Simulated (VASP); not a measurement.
# Si (a cell with a defect) in VASP: relaxation of the atoms with PBE

Aim: the relaxation of the atoms of Si (a cell with a defect) with PBE.

Program: VASP 6.6.1. These are calculated values, not measurements. Logs are shortened: lines on timing, memory, paths and dates and some standing lists are left out, and cuts for length are marked.

**1. The cell of the first run**

The cell holds a defect, 63 atoms: a = 10.860 Å, b = 10.860 Å, c = 10.860 Å, α = 90.00°, β = 90.00°, γ = 90.00°.

**2. Relaxation of the atoms, PBE**

Input file INCAR:

```
SYSTEM = Si
PREC     = Accurate       ! precision mode
ENCUT    = 520            ! plane-wave cutoff, eV
EDIFF    = 1E-6           ! SCF threshold, eV
ISMEAR   = 0              ! smearing method
SIGMA    = 0.05           ! smearing width, eV
LREAL    = Auto         
LASPH    = .True.         ! aspherical terms in the spheres
NELM     = 80             ! most SCF steps
ALGO     = Normal         ! electronic algorithm
ISIF     = 2              ! what is computed and relaxed
LWAVE    = .False.        ! write WAVECAR
LCHARG   = .False.        ! write CHGCAR
GGA      = PE             ! functional
IBRION   = 2              ! ionic algorithm
NSW      = 80             ! ionic steps
EDIFFG   = -0.03          ! ionic threshold
NELECT   = 250.0        
NCORE    = 4
```

Input file KPOINTS:

```
regular mesh
0
Gamma
  1 1 1
  0 0 0
```

Input file POSCAR:

```
Si
1.0
   10.8600000000      0.0000000000      0.0000000000
    0.0000000000     10.8600000000      0.0000000000
    0.0000000000      0.0000000000     10.8600000000
Si
63
Direct
    0.5000000000      0.0000000000      0.0000000000
    0.6250000000      0.1250000000      0.1250000000
    0.7500000000      0.2500000000      0.0000000000
    0.8750000000      0.3750000000      0.1250000000
    0.7500000000      0.0000000000      0.2500000000
    0.7500000000      0.2500000000      0.5000000000
    0.0000000000      0.0000000000      0.0000000000
    0.1250000000      0.1250000000      0.1250000000
    0.2500000000      0.2500000000      0.0000000000
    0.3750000000      0.3750000000      0.1250000000
    0.5000000000      0.5000000000      0.0000000000
    0.6250000000      0.6250000000      0.1250000000
    0.7500000000      0.7500000000      0.0000000000
    0.8750000000      0.8750000000      0.1250000000
    0.2500000000      0.0000000000      0.2500000000
    0.3750000000      0.1250000000      0.3750000000
    0.5000000000      0.2500000000      0.2500000000
    0.6250000000      0.3750000000      0.3750000000
    0.7500000000      0.5000000000      0.2500000000
    0.8750000000      0.6250000000      0.3750000000
    0.5000000000      0.0000000000      0.5000000000
    0.6250000000      0.1250000000      0.6250000000
    0.8750000000      0.3750000000      0.6250000000
    0.7500000000      0.0000000000      0.7500000000
    0.8750000000      0.1250000000      0.8750000000
    0.0000000000      0.5000000000      0.0000000000
    0.1250000000      0.6250000000      0.1250000000
    0.2500000000      0.7500000000      0.0000000000
    0.3750000000      0.8750000000      0.1250000000
    0.0000000000      0.2500000000      0.2500000000
    0.1250000000      0.3750000000      0.3750000000
    0.2500000000      0.5000000000      0.2500000000
    0.3750000000      0.6250000000      0.3750000000
    0.5000000000      0.7500000000      0.2500000000
    0.6250000000      0.8750000000      0.3750000000
    0.0000000000      0.0000000000      0.5000000000
    0.1250000000      0.1250000000      0.6250000000
    0.2500000000      0.2500000000      0.5000000000
    0.3750000000      0.3750000000      0.6250000000
    0.5000000000      0.5000000000      0.5000000000
    0.6250000000      0.6250000000      0.6250000000
    0.7500000000      0.7500000000      0.5000000000
    0.8750000000      0.8750000000      0.6250000000
    0.2500000000      0.0000000000      0.7500000000
    0.3750000000      0.1250000000      0.8750000000
    0.5000000000      0.2500000000      0.7500000000
    0.6250000000      0.3750000000      0.8750000000
    0.7500000000      0.5000000000      0.7500000000
    0.8750000000      0.6250000000      0.8750000000
    0.0000000000      0.7500000000      0.2500000000
    0.1250000000      0.8750000000      0.3750000000
    0.0000000000      0.5000000000      0.5000000000
    0.1250000000      0.6250000000      0.6250000000
    0.2500000000      0.7500000000      0.5000000000
    0.3750000000      0.8750000000      0.6250000000
    0.0000000000      0.2500000000      0.7500000000
    0.1250000000      0.3750000000      0.8750000000
    0.2500000000      0.5000000000      0.7500000000
    0.3750000000      0.6250000000      0.8750000000
    0.5000000000      0.7500000000      0.7500000000
    0.6250000000      0.8750000000      0.8750000000
    0.0000000000      0.7500000000      0.7500000000
    0.1250000000      0.8750000000      0.8750000000
```

Potentials or basis: VASP PAW PBE potentials, release 64 (Si).

Command:

```sh
cat potpaw_PBE.64/Si/POTCAR > POTCAR
mpirun -np 4 vasp_gam > vasp.out
```

OUTCAR:

```text
SYSTEM = Si
   PREC = Accurate
   ENCUT = 520
   EDIFF = 1E-6
   ISMEAR = 0
   LREAL = Auto
   LASPH = .True.
   NELM = 80
   ISIF = 2
   GGA = PE
   IBRION = 2
   NSW = 80
   EDIFFG = -0.03
   NELECT = 250.0

 ion  position               nearest neighbor table
   1  0.500  0.000  0.000-   2 2.35  29 2.35  45 2.35  61 2.35
   2  0.625  0.125  0.125-   1 2.35   3 2.35   5 2.35  17 2.35
   3  0.750  0.250  0.000-   2 2.35   4 2.35  25 2.35  47 2.35
   4  0.875  0.375  0.125-   3 2.35  19 2.35  26 2.35  30 2.35
   5  0.750  0.000  0.250-   2 2.35  14 2.35  35 2.35
   6  0.750  0.250  0.500-  18 2.35  22 2.35  23 2.35
   7  0.000  0.000  0.000-   8 2.35  14 2.35  25 2.35  63 2.35
   8  0.125  0.125  0.125-   7 2.35   9 2.35  15 2.35  30 2.35
   9  0.250  0.250  0.000-   8 2.35  10 2.35  45 2.35  57 2.35
  10  0.375  0.375  0.125-   9 2.35  11 2.35  17 2.35  32 2.35
  11  0.500  0.500  0.000-  10 2.35  12 2.35  47 2.35  59 2.35
  12  0.625  0.625  0.125-  11 2.35  13 2.35  19 2.35  34 2.35
[... 49 lines left out ...]
  62  0.000  0.750  0.750-  43 2.35  49 2.35  53 2.35  63 2.35
  63  0.125  0.875  0.875-   7 2.35  28 2.35  44 2.35  62 2.35

  LATTYP: Found a simple cubic cell.
 ALAT       =    10.8600000000

  Lattice vectors:

 A1 = (  10.8600000000,   0.0000000000,   0.0000000000)
 A2 = (   0.0000000000,  10.8600000000,   0.0000000000)
 A3 = (   0.0000000000,   0.0000000000,  10.8600000000)

Analysis of symmetry for initial positions (statically):
=====================================================================
 Subroutine PRICEL returns:
 Original cell was already a primitive cell.

 Routine SETGRP: Setting up the symmetry group for a
 simple cubic supercell.

 Subroutine GETGRP returns: Found 24 space group operations
 (whereof  2 operations were pure point group operations)
 out of a pool of 48 trial point group operations.

The static configuration has the point symmetry C_1h.
 The point group associated with its full space group is T_d .

Analysis of symmetry for dynamics (positions and initial velocities):
=====================================================================
 Subroutine PRICEL returns:
 Original cell was already a primitive cell.

 Routine SETGRP: Setting up the symmetry group for a
 simple cubic supercell.

 Subroutine GETGRP returns: Found 24 space group operations
 (whereof  2 operations were pure point group operations)
 out of a pool of 48 trial point group operations.

The dynamic configuration has the point symmetry C_1h.
 The point group associated with its full space group is T_d .

 Subroutine INISYM returns: Found 24 space group operations
 (whereof  2 operations are pure point group operations),
 and found     1 'primitive' translations

----------------------------------------------------------------------------------------

                                     Primitive cell

  volume of cell :    1280.8241

  direct lattice vectors                    reciprocal lattice vectors
    10.860000000  0.000000000  0.000000000     0.092081031  0.000000000  0.000000000
     0.000000000 10.860000000  0.000000000     0.000000000  0.092081031  0.000000000
     0.000000000  0.000000000 10.860000000     0.000000000  0.000000000  0.092081031

  length of vectors
    10.860000000 10.860000000 10.860000000     0.092081031  0.092081031  0.092081031

  position of ions in fractional coordinates (direct lattice)
     0.500000000  0.000000000  0.000000000
[... 134 lines left out ...]
 Grid dimensions read from file:
 generate k-points for:    1    1    1

 Generating k-lattice:

  Cartesian coordinates                     Fractional coordinates (reciprocal lattice)
     0.092081031  0.000000000  0.000000000     1.000000000  0.000000000  0.000000000
     0.000000000  0.092081031  0.000000000     0.000000000  1.000000000  0.000000000
     0.000000000  0.000000000  0.092081031     0.000000000  0.000000000  1.000000000

  Length of vectors
     0.092081031  0.092081031  0.092081031

  Shift w.r.t. Gamma in fractional coordinates (k-lattice)
     0.000000000  0.000000000  0.000000000

 Subroutine IBZKPT returns following result:
 ===========================================

 Found      1 irreducible k-points:

 Following reciprocal coordinates:
            Coordinates               Weight
  0.000000  0.000000  0.000000      1.000000
   k-points           NKPTS =      1   k-points in BZ     NKDIM =      1   number of bands    NBANDS=    157
   number of dos      NEDOS =    301   number of ions     NIONS =     63
   total plane-waves  NPLWV = 592704
   dimension x,y,z NGX =    84 NGY =   84 NGZ =   84
   dimension x,y,z NGXF=   168 NGYF=  168 NGZF=  168
   ions per type =              63
   NGX,Y,Z   is equivalent  to a cutoff of  12.86, 12.86, 12.86 a.u.
   NGXF,Y,Z  is equivalent  to a cutoff of  25.72, 25.72, 25.72 a.u.
 SYSTEM =  Si
   PREC   = accura    normal or accurate (medium, high low for compatibility)
   ISTART =      0    job   : 0-new  1-cont  2-samecut
   ICHARG =      2    charge: 1-file 2-atom 10-const
   ISPIN  =      1    spin polarized calculation?
   LNONCOLLINEAR =      F non collinear calculations
   LSORBIT =      F    spin-orbit coupling
   LASPH  =      T    aspherical Exc in radial PAW
   ENCUT  =  520.0 eV  38.22 Ry    6.18 a.u.  20.19 20.19 20.19*2*pi/ulx,y,z
   NELM   =     80;   NELMIN=  2; NELMDL= -5     # of ELM steps
   EDIFF  = 0.1E-05   stopping-criterion for ELM
   LREAL  =      T    real-space projection
   EDIFFG = -.3E-01   stopping-criterion for IOM
   NSW    =     80    number of steps for IOM
   IBRION =      2    ionic relax: 0-MD 1-quasi-New 2-CG
   NFREE  =      1    steps in history (QN), initial steepest desc. (CG)
   ISIF   =      2    stress and relaxation
   ISYM   =      2    0-nonsym 1-usesym 2-fastsym
   POTIM  = 0.5000    time-step for ionic-motion
   TEBEG  =    0.0;   TEEND  =   0.0 temperature during run
   PSTRESS=    0.0 pullay stress
   NELECT =     250.0000    total number of electrons
   NUPDOWN=      -1.0000    fix difference up-down
   EMIN   =  10.00;   EMAX   =-10.00  energy-range for DOS
   EFERMI =   0.00;   METHOD = LEGACY
   ISMEAR =     0;   SIGMA  =   0.05  broadening in eV -4-tet -1-fermi 0-gaus
   EFERMI_NEDOS =   21; number of points for ismear=-14 and -15
   IALGO  =     38    algorithm
   IMIX   =      4    mixing-type and parameters
     AMIX     =   0.40;   BMIX     =  1.00
     AMIX_MAG =   1.60;   BMIX_MAG =  1.00
  volume/ion in A,a.u.               =      20.33       137.20
  Fermi-wavevector in a.u.,A,eV,Ry     =   0.949639  1.794557 12.269916  0.901813
  Thomas-Fermi vector in A             =   2.077940
   LORBIT       =      0    0 simple, 1 ext, 2 COOP (PROOUT), +10 PAW based schemes
   GGA     = PE    functional components
   LHFCALC =     F    Hartree Fock is set to
   AEXX    =    0.0000 exact exchange contribution
   IVDW    =     0    specifies the selected vdW correction
   LEPSILON=     F    determine dielectric tensor
   LRPA    =     F    only Hartree local field effects (RPA)
 conjugate gradient relaxation of ions
 non-spin polarized calculation
 Gauss-broadening in eV      SIGMA  =   0.05
  energy-cutoff  :      520.00
  volume of cell :     1280.82
 maximum number of plane-waves:     17229
 NGX is ok and might be reduce to    84

--------------------------------------- Ionic step        1  -------------------------------------------

 number of electron     249.9999969 magnetization

 Free energy of the ion-electron system (eV)
  ---------------------------------------------------
  ext. energy  EPLUGINS =         0.00000000
  ---------------------------------------------------
  free energy    TOTEN  =      -344.34790427 eV

  energy without entropy =     -344.34790427  energy(sigma->0) =     -344.34790427

------------------------ aborting loop because EDIFF is reached ----------------------------------------

  FORCE on cell =-STRESS in cart. coord.  units (eV):
  Direction    XX          YY          ZZ          XY          YZ          ZX
  --------------------------------------------------------------------------------------
  -------------------------------------------------------------------------------------
  Total       -1.6598789     -1.6598789     -1.6598789      0.0000000      0.0000000      0.0000000
  in kB       -2.0763355     -2.0763355     -2.0763355      0.0000000      0.0000000      0.0000000
  external PRESSURE =      -2.0763355 kB  Pullay stress =       0.0000000 kB
[... 375 lines left out ...]
--------------------------------------- Ionic step        5  -------------------------------------------

 number of electron     249.9999978 magnetization

 Free energy of the ion-electron system (eV)
  ---------------------------------------------------
  ext. energy  EPLUGINS =         0.00000000
  ---------------------------------------------------
  free energy    TOTEN  =      -344.47000051 eV

  energy without entropy =     -344.47000051  energy(sigma->0) =     -344.47000051

 E-fermi :   5.6418     XC(G=0):  -9.2993

 val. band max:        5.4013280104   @ k =   0.0000   0.0000   0.0000
 cond. band min:       6.2978231825   @ k =   0.0000   0.0000   0.0000
 fundamental gap:      0.8964951721
 Fermi energy:         5.6418113492

 k-point     1 :       0.0000    0.0000    0.0000
  band No.  band energies     occupation
      1      -6.2035      2.00000
      2      -5.1584      2.00000
      3      -5.1584      2.00000
      4      -5.1584      2.00000
      5      -5.1455      2.00000
      6      -5.1455      2.00000
[... 129 lines left out ...]
    136       6.8875      0.00000
    137       6.9185      0.00000
 [bands above 137 left out]

------------------------ aborting loop because EDIFF is reached ----------------------------------------

  FORCE on cell =-STRESS in cart. coord.  units (eV):
  Direction    XX          YY          ZZ          XY          YZ          ZX
  --------------------------------------------------------------------------------------
  -------------------------------------------------------------------------------------
  Total       -1.6737756     -1.6737756     -1.6737756     -0.0000000      0.0000000     -0.0000000
  in kB       -2.0937188     -2.0937188     -2.0937188     -0.0000000      0.0000000     -0.0000000
  external PRESSURE =      -2.0937188 kB  Pullay stress =       0.0000000 kB
[... 78 lines left out ...]
  FREE ENERGIE OF THE ION-ELECTRON SYSTEM (eV)
  ---------------------------------------------------
  free  energy   TOTEN  =      -344.4700005126 eV

  energy  without entropy=     -344.4700005126  energy(sigma->0) =     -344.47000051

 reached required accuracy - stopping structural energy minimisation
```

Run time: 4.7 min. Hardware: 4 MPI ranks of Oxide Virtual Turin-like, shared host; peak memory 0.38 GiB.

What came out:

- Free energy: -344.4700 eV
- Energy gained by relaxing: 1.9 meV/atom
- Ionic steps: 5
- Largest force after relaxing: 0.030 eV/Å

Forces on the atoms (eV/Å):
```
Si   0.014  0.021  0.014
Si   0.007  0.016  0.007
Si  -0.004  0.004  0.010
Si  -0.016 -0.007  0.007
Si  -0.005 -0.005 -0.005
Si  -0.005  0.005  0.005
Si   0.004 -0.004  0.010
Si  -0.007 -0.016  0.007
Si  -0.014 -0.021  0.014
Si  -0.029  0.001 -0.001
Si  -0.010  0.010 -0.010
Si  -0.001  0.029 -0.001
Si   0.021  0.014  0.014
Si   0.016  0.007  0.007
Si  -0.010 -0.004 -0.004
Si   0.000  0.000  0.000
Si   0.010  0.004 -0.004
Si   0.007 -0.007 -0.016
Si  -0.004 -0.010 -0.004
Si   0.000  0.000  0.000
Si   0.010 -0.004  0.004
Si   0.007 -0.016 -0.007
Si   0.016 -0.007 -0.007
Si  -0.004 -0.004 -0.010
Si   0.000  0.000  0.000
Si  -0.021 -0.014  0.014
Si   0.001 -0.029 -0.001
Si   0.010 -0.010 -0.010
Si   0.029 -0.001 -0.001
Si   0.005  0.005 -0.005
Si  -0.007 -0.007  0.016
Si  -0.014 -0.014  0.021
Si   0.000  0.000  0.000
Si   0.014  0.014  0.021
Si   0.007  0.007  0.016
Si   0.005 -0.005  0.005
Si  -0.007  0.016 -0.007
Si  -0.010  0.004  0.004
Si   0.029  0.001  0.001
Si   0.014 -0.014 -0.021
Si  -0.001 -0.029  0.001
Si  -0.004  0.010  0.004
Si  -0.016  0.007 -0.007
Si  -0.014  0.021 -0.014
Si   0.000  0.000  0.000
Si   0.014 -0.021 -0.014
Si  -0.001  0.001 -0.029
Si   0.021 -0.014 -0.014
Si   0.000  0.000  0.000
Si   0.004  0.010 -0.004
Si  -0.007  0.007 -0.016
Si   0.004 -0.010  0.004
Si   0.001  0.029  0.001
Si  -0.014  0.014 -0.021
Si  -0.029 -0.001  0.001
Si   0.004  0.004 -0.010
Si   0.001  0.001  0.029
Si   0.010  0.010  0.010
Si   0.000  0.000  0.000
Si  -0.010 -0.010  0.010
Si  -0.001 -0.001  0.029
Si  -0.021  0.014 -0.014
Si   0.001 -0.001 -0.029
```

The path:
```
step  energy change (eV)  largest force (eV/Å)  pressure (GPa)
   1              0.0000                0.4379           -0.21
   2             -0.1106                0.1036           -0.21
   3             -0.1116                0.1169           -0.21
   4             -0.1214                0.0488           -0.21
   5             -0.1221                0.0296           -0.21
```

Final structure:
```cif
data_structure
_symmetry_space_group_name_H-M 'P 1'
_symmetry_Int_Tables_number 1
_cell_length_a 10.8600
_cell_length_b 10.8600
_cell_length_c 10.8600
_cell_angle_alpha 90.000
_cell_angle_beta 90.000
_cell_angle_gamma 90.000
_cell_volume 1280.82
loop_
_atom_site_label
_atom_site_type_symbol
_atom_site_fract_x
_atom_site_fract_y
_atom_site_fract_z
_atom_site_occupancy
Si1 Si 0.50046 0.99813 0.00046 1
Si2 Si 0.62627 0.12673 0.12627 1
Si3 Si 0.75026 0.24974 0.99941 1
Si4 Si 0.87327 0.37373 0.12627 1
Si5 Si 0.74954 0.99954 0.24954 1
Si6 Si 0.74954 0.25046 0.50046 1
Si7 Si 0.99974 0.00026 0.99941 1
Si8 Si 0.12373 0.12327 0.12627 1
Si9 Si 0.24954 0.25187 0.00046 1
Si10 Si 0.37543 0.37496 0.12504 1
Si11 Si 0.49991 0.50009 0.99991 1
Si12 Si 0.62504 0.62457 0.12504 1
Si13 Si 0.74813 0.75046 0.00046 1
Si14 Si 0.87673 0.87627 0.12627 1
Si15 Si 0.25059 0.00026 0.25026 1
Si16 Si 0.37500 0.12500 0.37500 1
Si17 Si 0.49941 0.24974 0.25026 1
Si18 Si 0.62627 0.37373 0.37327 1
Si19 Si 0.75026 0.50059 0.25026 1
Si20 Si 0.87500 0.62500 0.37500 1
Si21 Si 0.49941 0.00026 0.49974 1
Si22 Si 0.62627 0.12327 0.62373 1
Si23 Si 0.87673 0.37373 0.62373 1
Si24 Si 0.75026 0.00026 0.75059 1
Si25 Si 0.87500 0.12500 0.87500 1
Si26 Si 0.00187 0.49954 0.00046 1
Si27 Si 0.12496 0.62543 0.12504 1
Si28 Si 0.25009 0.74991 0.99991 1
Si29 Si 0.37457 0.87504 0.12504 1
Si30 Si 0.00046 0.25046 0.24954 1
Si31 Si 0.12373 0.37373 0.37673 1
Si32 Si 0.24954 0.49954 0.24813 1
Si33 Si 0.37500 0.62500 0.37500 1
Si34 Si 0.50046 0.75046 0.24813 1
Si35 Si 0.62627 0.87627 0.37673 1
Si36 Si 0.00046 0.99954 0.50046 1
Si37 Si 0.12373 0.12673 0.62373 1
Si38 Si 0.25059 0.24974 0.49974 1
Si39 Si 0.37457 0.37496 0.62496 1
Si40 Si 0.50046 0.49954 0.50187 1
Si41 Si 0.62504 0.62543 0.62496 1
Si42 Si 0.75026 0.74941 0.49974 1
Si43 Si 0.87327 0.87627 0.62373 1
Si44 Si 0.24954 0.99813 0.74954 1
Si45 Si 0.37500 0.12500 0.87500 1
Si46 Si 0.50046 0.25187 0.74954 1
Si47 Si 0.62504 0.37496 0.87543 1
Si48 Si 0.74813 0.49954 0.74954 1
Si49 Si 0.87500 0.62500 0.87500 1
Si50 Si 0.99974 0.74941 0.25026 1
Si51 Si 0.12373 0.87627 0.37327 1
Si52 Si 0.99974 0.50059 0.49974 1
Si53 Si 0.12496 0.62457 0.62496 1
Si54 Si 0.24954 0.75046 0.50187 1
Si55 Si 0.37543 0.87504 0.62496 1
Si56 Si 0.99974 0.24974 0.75059 1
Si57 Si 0.12496 0.37496 0.87457 1
Si58 Si 0.25009 0.50009 0.75009 1
Si59 Si 0.37500 0.62500 0.87500 1
Si60 Si 0.49991 0.74991 0.75009 1
Si61 Si 0.62504 0.87504 0.87457 1
Si62 Si 0.00187 0.75046 0.74954 1
Si63 Si 0.12496 0.87504 0.87543 1
```

Caveat: the k points lie up to 0.58 Å⁻¹ apart; the cell carries a net charge on a neutralising background, which shifts energy and pressure; the cell is charged against a uniform background, so pressure and absolute levels hang on convention.
